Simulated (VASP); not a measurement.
Set up this calculation in VASP 6.6.1, as the native input.

```
Task                   : relaxation of cell and atoms
Functional             : PBE
Potentials or basis    : VASP PAW PBE potentials, release 64 (Si, Ir, Pt)
Cutoff                 : 500 eV
k mesh                 : 4 × 4 × 4
Occupations            : gaussian, width 0.1 eV
Spin                   : no spin polarisation
Dipole correction      : no
Further INCAR settings : ALGO = Normal; EDIFF = 1e-07; IBRION = 2; EDIFFG = -0.04; NSW = 90; ISIF = 3
```

The structure of Si4IrPt lies in POSCAR:

```
Si4IrPt
1.0
    0.0000000000      3.6771146100      3.6771146100
    3.6771146100      0.0000000000      3.6771146100
    3.6771146100      3.6771146100      0.0000000000
Si Ir Pt
4 1 1
Direct
    0.3750000000      0.3750000000      0.8750000000
    0.3750000000      0.8750000000      0.3750000000
    0.8750000000      0.3750000000      0.3750000000
    0.3750000000      0.3750000000      0.3750000000
    0.0000000000      0.0000000000      0.0000000000
    0.7500000000      0.7500000000      0.7500000000
```

The cell was generated, and may not be a known phase.

The input as run:

INCAR

```
SYSTEM = Si4IrPt
ALGO = Normal
EDIFF = 1E-7
EDIFFG = -0.04
ENCUT = 500
GGA = PE
GGA_COMPAT = .FALSE.
IBRION = 2
ISIF = 3
ISMEAR = 0
LASPH = .TRUE.
LCHARG = .FALSE.
LREAL = .FALSE.
LWAVE = .FALSE.
NELM = 120
NELMIN = 4
NSW = 90
PREC = Accurate
SIGMA = 0.1
```

KPOINTS

```
k-points
0
G
  4 4 4
  0 0 0
```

Potentials or basis: VASP PAW PBE potentials, release 64 (Si, Ir, Pt).

Command:

```sh
$ cat potpaw_PBE.64/Si/POTCAR potpaw_PBE.64/Ir/POTCAR potpaw_PBE.64/Pt/POTCAR > POTCAR
$ mpirun -np 1 vasp_std > vasp.out
```

Results of the run:

```json
{"Relaxed volume": "14.23 Å³/atom", "Relaxed cell": "a = 4.943 Å, b = 4.943 Å, c = 4.943 Å, α = 60.00°, β = 60.00°, γ = 60.00°", "Space group after relaxing (to 0.1 Å)": "F-43m (No. 216)", "Energy gained by relaxing": "136.8 meV/atom", "Ionic steps": "3", "Pressure after relaxing": "-0.1 GPa", "Band gap on the k mesh": "zero (an odd number of electrons rules out a gap without spin polarisation)"}
```

Caveat: the k points lie up to 0.39 Å⁻¹ apart in the final cell, too coarse for converged energies and pressures of a metal; spin-orbit coupling is left out, which moves the levels of the heavy elements; an odd number of electrons without spin polarisation forces a metal; a magnetic or distorted state may lie lower.

Run time: 2 min on 1 thread of Intel Xeon 8481C, on a shared host, peak memory 0.25 GiB.
